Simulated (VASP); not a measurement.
# Zn (P6_3/mmc) in VASP: relaxation of cell and atoms with LDA

Aim: the relaxation of cell and atoms of Zn with LDA.

Program: VASP 6.6.1. These are calculated values, not measurements. Logs are shortened: lines on timing, memory, paths and dates and some standing lists are left out, and cuts for length are marked.

## (1) The cell of the first run

It takes space group P6_3/mmc (No. 194, hexagonal). Conventional cell: a = 2.670 Å, b = 2.670 Å, c = 4.966 Å, α = 90.00°, β = 90.00°, γ = 120.00°. Zn (site symmetry -6m2) has 12 Zn at 2.67 to 2.92 Å within 3.5 Å.

## (2) Relaxation of cell and atoms, LDA

Contents of INCAR:

```
PREC     = Accurate       # precision mode
ENCUT    = 600            # plane-wave cutoff, eV
EDIFF    = 1E-7           # SCF threshold, eV
ISMEAR   = -1             # smearing method
SIGMA    = 0.1            # smearing width, eV
LREAL    = F              # projectors in reciprocal space
LASPH    = T              # aspherical terms in the spheres
NELM     = 80             # most SCF steps
ALGO     = Normal         # electronic algorithm
ISIF     = 3              # what is computed and relaxed
LWAVE    = F              # write WAVECAR
LCHARG   = F              # write CHGCAR
IBRION   = 2              # ionic algorithm
NSW      = 80             # ionic steps
EDIFFG   = -0.01          # ionic threshold
```

Contents of KPOINTS:

```
Automatic mesh
0
Gamma
  10 10 5
```

Contents of POSCAR:

```
Zn
1.0
    2.6700000000      0.0000000000      0.0000000000
   -1.3350000000      2.3122900000      0.0000000000
    0.0000000000      0.0000000000      4.9660000000
Zn
2
Direct
    0.3333333333      0.6666666667      0.2500000000
    0.6666666667      0.3333333333      0.7500000000
```

Potentials or basis: VASP PAW LDA potentials, release 64 (Zn).

On the command line:

```bash
$ cat potpaw_LDA.64/Zn/POTCAR > POTCAR
$ mpirun -np 1 vasp_std > vasp.out
```

OUTCAR:

```text
PREC = Accurate
   ENCUT = 600
   EDIFF = 1E-7
   ISMEAR = -1
   LREAL = F
   LASPH = T
   NELM = 80
   ISIF = 3
   IBRION = 2
   NSW = 80
   EDIFFG = -0.01

 ion  position               nearest neighbor table
   1  0.333  0.667  0.250-   2 2.92   2 2.92   2 2.92   2 2.92   2 2.92   2 2.92
   2  0.667  0.333  0.750-   1 2.92   1 2.92   1 2.92   1 2.92   1 2.92   1 2.92

  LATTYP: Found a hexagonal cell.
 ALAT       =     2.6700000000
 C/A-ratio  =     1.8599250936

  Lattice vectors:

 A1 = (   2.6700000000,   0.0000000000,   0.0000000000)
 A2 = (  -1.3350000000,   2.3122900000,   0.0000000000)
 A3 = (   0.0000000000,   0.0000000000,   4.9660000000)

Analysis of symmetry for initial positions (statically):
=====================================================================
 Subroutine PRICEL returns:
 Original cell was already a primitive cell.

 Routine SETGRP: Setting up the symmetry group for a
 hexagonal supercell.

 Subroutine GETGRP returns: Found 24 space group operations
 (whereof 12 operations were pure point group operations)
 out of a pool of 24 trial point group operations.

The static configuration has the point symmetry D_3d.
 The point group associated with its full space group is D_6h.

Analysis of symmetry for dynamics (positions and initial velocities):
=====================================================================
 Subroutine PRICEL returns:
 Original cell was already a primitive cell.

 Routine SETGRP: Setting up the symmetry group for a
 hexagonal supercell.

 Subroutine GETGRP returns: Found 24 space group operations
 (whereof 12 operations were pure point group operations)
 out of a pool of 24 trial point group operations.

The dynamic configuration has the point symmetry D_3d.
 The point group associated with its full space group is D_6h.

 Subroutine INISYM returns: Found 24 space group operations
 (whereof 12 operations are pure point group operations),
 and found     1 'primitive' translations

----------------------------------------------------------------------------------------

                                     Primitive cell

  volume of cell :      30.6592

  direct lattice vectors                    reciprocal lattice vectors
     2.670000000  0.000000000  0.000000000     0.374531835  0.216235853  0.000000000
    -1.335000000  2.312290000  0.000000000     0.000000000  0.432471706  0.000000000
     0.000000000  0.000000000  4.966000000     0.000000000  0.000000000  0.201369311

  length of vectors
     2.670000000  2.670001881  4.966000000     0.432472010  0.432471706  0.201369311

  position of ions in fractional coordinates (direct lattice)
     0.333333333  0.666666667  0.250000000
     0.666666667  0.333333333  0.750000000

  ion indices of the primitive-cell ions
   primitive index   ion index
                 1           1
                 2           2

----------------------------------------------------------------------------------------

 KPOINTS: Automatic mesh

Automatic generation of k-mesh.
 Grid dimensions read from file:
 generate k-points for:   10   10    5

 Generating k-lattice:

  Cartesian coordinates                     Fractional coordinates (reciprocal lattice)
     0.037453184  0.021623585  0.000000000     0.100000000 -0.000000000  0.000000000
     0.000000000  0.043247171  0.000000000     0.000000000  0.100000000  0.000000000
     0.000000000  0.000000000  0.040273862     0.000000000  0.000000000  0.200000000

  Length of vectors
     0.043247201  0.043247171  0.040273862

  Shift w.r.t. Gamma in fractional coordinates (k-lattice)
     0.000000000  0.000000000  0.000000000

 Subroutine IBZKPT returns following result:
 ===========================================

 Found     42 irreducible k-points:

 Following reciprocal coordinates:
            Coordinates               Weight
  0.000000  0.000000  0.000000      1.000000
  0.100000  0.000000  0.000000      6.000000
  0.200000  0.000000  0.000000      6.000000
  0.300000  0.000000  0.000000      6.000000
  0.400000  0.000000  0.000000      6.000000
  0.500000  0.000000  0.000000      3.000000
[... 16 lines left out ...]
  0.300000  0.100000  0.200000     24.000000
  0.400000  0.100000  0.200000     24.000000
 [... further k-points ...]
   k-points           NKPTS =     42   k-points in BZ     NKDIM =     42   number of bands    NBANDS=     16
   number of dos      NEDOS =    301   number of ions     NIONS =      2
   total plane-waves  NPLWV =  23040
   dimension x,y,z NGX =    24 NGY =   24 NGZ =   40
   dimension x,y,z NGXF=    48 NGYF=   48 NGZF=   80
   ions per type =               2
   NGX,Y,Z   is equivalent  to a cutoff of  14.94, 14.94, 13.39 a.u.
   NGXF,Y,Z  is equivalent  to a cutoff of  29.89, 29.89, 26.78 a.u.
 SYSTEM =  unknown system
   PREC   = accura    normal or accurate (medium, high low for compatibility)
   ISTART =      0    job   : 0-new  1-cont  2-samecut
   ICHARG =      2    charge: 1-file 2-atom 10-const
   ISPIN  =      1    spin polarized calculation?
   LNONCOLLINEAR =      F non collinear calculations
   LSORBIT =      F    spin-orbit coupling
   LASPH  =      T    aspherical Exc in radial PAW
   ENCUT  =  600.0 eV  44.10 Ry    6.64 a.u.   5.33  5.33  9.92*2*pi/ulx,y,z
   NELM   =     80;   NELMIN=  2; NELMDL= -5     # of ELM steps
   EDIFF  = 0.1E-06   stopping-criterion for ELM
   LREAL  =      F    real-space projection
   EDIFFG = -.1E-01   stopping-criterion for IOM
   NSW    =     80    number of steps for IOM
   IBRION =      2    ionic relax: 0-MD 1-quasi-New 2-CG
   NFREE  =      1    steps in history (QN), initial steepest desc. (CG)
   ISIF   =      3    stress and relaxation
   ISYM   =      2    0-nonsym 1-usesym 2-fastsym
   POTIM  = 0.5000    time-step for ionic-motion
   TEBEG  =    0.0;   TEEND  =   0.0 temperature during run
   PSTRESS=    0.0 pullay stress
   NELECT =      24.0000    total number of electrons
   NUPDOWN=      -1.0000    fix difference up-down
   EMIN   =  10.00;   EMAX   =-10.00  energy-range for DOS
   EFERMI =   0.00;   METHOD = LEGACY
   ISMEAR =    -1;   SIGMA  =   0.10  broadening in eV -4-tet -1-fermi 0-gaus
   EFERMI_NEDOS =   21; number of points for ismear=-14 and -15
   IALGO  =     38    algorithm
   IMIX   =      4    mixing-type and parameters
     AMIX     =   0.40;   BMIX     =  1.00
     AMIX_MAG =   1.60;   BMIX_MAG =  1.00
  volume/ion in A,a.u.               =      15.33       103.45
  Fermi-wavevector in a.u.,A,eV,Ry     =   1.508777  2.851176 30.972426  2.276409
  Thomas-Fermi vector in A             =   2.619187
   LORBIT       =      0    0 simple, 1 ext, 2 COOP (PROOUT), +10 PAW based schemes
   GGA     = CA    functional components
   LHFCALC =     F    Hartree Fock is set to
   AEXX    =    0.0000 exact exchange contribution
   IVDW    =     0    specifies the selected vdW correction
   LEPSILON=     F    determine dielectric tensor
   LRPA    =     F    only Hartree local field effects (RPA)
 conjugate gradient relaxation of ions
 non-spin polarized calculation
  energy-cutoff  :      600.00
  volume of cell :       30.66
 maximum number of plane-waves:      1051
 NGX is ok and might be reduce to    24

--------------------------------------- Ionic step        1  -------------------------------------------

 number of electron      24.0000003 magnetization

 Free energy of the ion-electron system (eV)
  ---------------------------------------------------
  ext. energy  EPLUGINS =         0.00000000
  ---------------------------------------------------
  free energy    TOTEN  =        -3.67223719 eV

  energy without entropy =       -3.66211074  energy(sigma->0) =       -3.66717396

------------------------ aborting loop because EDIFF is reached ----------------------------------------

  FORCE on cell =-STRESS in cart. coord.  units (eV):
  Direction    XX          YY          ZZ          XY          YZ          ZX
  --------------------------------------------------------------------------------------
  -------------------------------------------------------------------------------------
  Total       -1.9147894     -1.9147930     -1.2555939      0.0000000      0.0000000      0.0000000
  in kB     -100.0624954   -100.0626834    -65.6144497      0.0000000      0.0000000      0.0000000
  external PRESSURE =     -88.5798762 kB  Pullay stress =       0.0000000 kB
[... 237 lines left out ...]
  energy  without entropy=       -3.7649630192  energy(sigma->0) =       -3.76998113

--------------------------------------- Ionic step        8  -------------------------------------------

 number of electron      23.9999993 magnetization

 Free energy of the ion-electron system (eV)
  ---------------------------------------------------
  ext. energy  EPLUGINS =         0.00000000
  ---------------------------------------------------
  free energy    TOTEN  =        -3.77503100 eV

  energy without entropy =       -3.76501684  energy(sigma->0) =       -3.77002392

 E-fermi :   3.6074     XC(G=0): -12.4626

 val. band max:        3.4728873056   @ k =   0.1000   0.0000   0.2000
 cond. band min:       3.6567200952   @ k =   0.4000   0.0000   0.0000
 fundamental gap:      0.1838327896
 Fermi energy:         3.6074016877

 k-point     1 :       0.0000    0.0000    0.0000
  band No.  band energies     occupation
      1      -7.5964      2.00000
      2      -5.5127      2.00000
      3      -4.6531      2.00000
      4      -4.3687      2.00000
      5      -4.3687      2.00000
      6      -4.3071      2.00000
[... 8 lines left out ...]
     15      22.1049      0.00000
     16      22.4436      0.00000
[... 420 lines left out ...]
  band No.  band energies     occupation
      1      -5.1565      2.00000
      2      -5.1331      2.00000
      3      -4.8457      2.00000
      4      -4.5896      2.00000
      5      -4.2405      2.00000
      6      -4.0479      2.00000
[... 8 lines left out ...]
     15       9.9248      0.00000
     16      12.2826      0.00000

 [... further k-points ...]

------------------------ aborting loop because EDIFF is reached ----------------------------------------

  FORCE on cell =-STRESS in cart. coord.  units (eV):
  Direction    XX          YY          ZZ          XY          YZ          ZX
  --------------------------------------------------------------------------------------
  -------------------------------------------------------------------------------------
  Total        0.0088838      0.0088838      0.0032510      0.0000000     -0.0000000      0.0000000
  in kB        0.5205272      0.5205281      0.1904865      0.0000000     -0.0000000      0.0000000
  external PRESSURE =       0.4105139 kB  Pullay stress =       0.0000000 kB
[... 17 lines left out ...]
  FREE ENERGIE OF THE ION-ELECTRON SYSTEM (eV)
  ---------------------------------------------------
  free  energy   TOTEN  =        -3.7750309957 eV

  energy  without entropy=       -3.7650168385  energy(sigma->0) =       -3.77002392

 reached required accuracy - stopping structural energy minimisation
```

Run time: 36 s. Hardware: 1 thread of Intel Xeon 8481C, shared host; peak memory 0.16 GiB.

What came out:

```yaml
Free_energy: -3.7750 eV
Relaxed_volume: 13.67 Å³/atom
Relaxed_cell: a = 2.571 Å, b = 2.571 Å, c = 4.777 Å, α = 90.00°, β = 90.00°, γ = 120.00°
Space_group_after_relaxing_to_0.1_Å: P6_3/mmc (No. 194)
Energy_gained_by_relaxing: 51.4 meV/atom
Ionic_steps: 8
Pressure_after_relaxing: 0.0 GPa
Band_gap_on_the_k_mesh: zero (bands 12 and 13 overlap by 4.14 eV)
```

The path:
```csv
step,energy change (eV),largest force (eV/Å),pressure (GPa),volume (Å³)
1,0.0000,0.0000,-8.86,30.66
2,-0.0979,0.0000,1.79,27.05
3,-0.1009,0.0000,-0.13,27.52
4,-0.1008,0.0000,-0.39,27.58
5,-0.1023,0.0000,-0.31,27.49
6,-0.1028,0.0000,-0.21,27.41
7,-0.1028,0.0000,-0.15,27.40
8,-0.1028,0.0000,0.04,27.34
```

Final structure:
```
Zn
1.0
     2.57094    0.00000    0.00000
    -1.28547    2.22650    0.00000
     0.00000    0.00000    4.77695
Zn
2
Direct
  0.33333 0.66667 0.25000
  0.66667 0.33333 0.75000
```

The gap in the log of VASP goes by the Fermi energy; the results here count the filled bands.